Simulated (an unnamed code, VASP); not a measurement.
NaHgF3 in VASP and in the unnamed code

```
CELL_PARAMETERS angstrom
4.45337 0.00000 0.00000
0.00000 4.45337 0.00000
0.00000 0.00000 4.45337
ATOMIC_POSITIONS crystal
Na 0.00000 0.00000 0.00000
Hg 0.50000 0.50000 0.50000
F 0.50000 0.50000 0.00000
F 0.50000 0.00000 0.50000
F 0.00000 0.50000 0.50000
```

Alike in both runs: task single point; functional r2SCAN; k mesh 6 × 6 × 6; no spin polarisation.

```csv
,VASP,unnamed code
version,VASP 6.6.1,unnamed code
potentials or method,"VASP PAW PBE potentials, release 64 (Na_sv, Hg_sv_GW, F)","plane waves, PAW"
plane-wave cutoff (eV),1250,500
occupations,"gaussian, width 0.01 eV",fixed
valence electrons in the cell,50,50
```

The unnamed code gave:

| Property | Result |
| --- | --- |
| gap on the k mesh at the Fermi level (eV) | 0.82 |
| pressure (GPa) | 1.9 |

**Question.** Estimate VASP's values.

**Answer.** gap on the k mesh at the Fermi level (eV): 0.81; pressure (GPa): 1.9.

VASP's potentials were made for PBE, not for r2SCAN.

Neither program's run includes spin-orbit coupling.

Time and hardware:

- unnamed code: 3.7 s of wall time on 2 threads of an Arm Neoverse V2, started by `dft run input.yaml --threads 2 --pin off --max-ram 3686MiB --backend cpu --events-out ev --progress --plain --runs-dir out`.

Each run was timed once on a shared host, so it is rough. A time includes anything else that the run computed. The unnamed code was a development build.
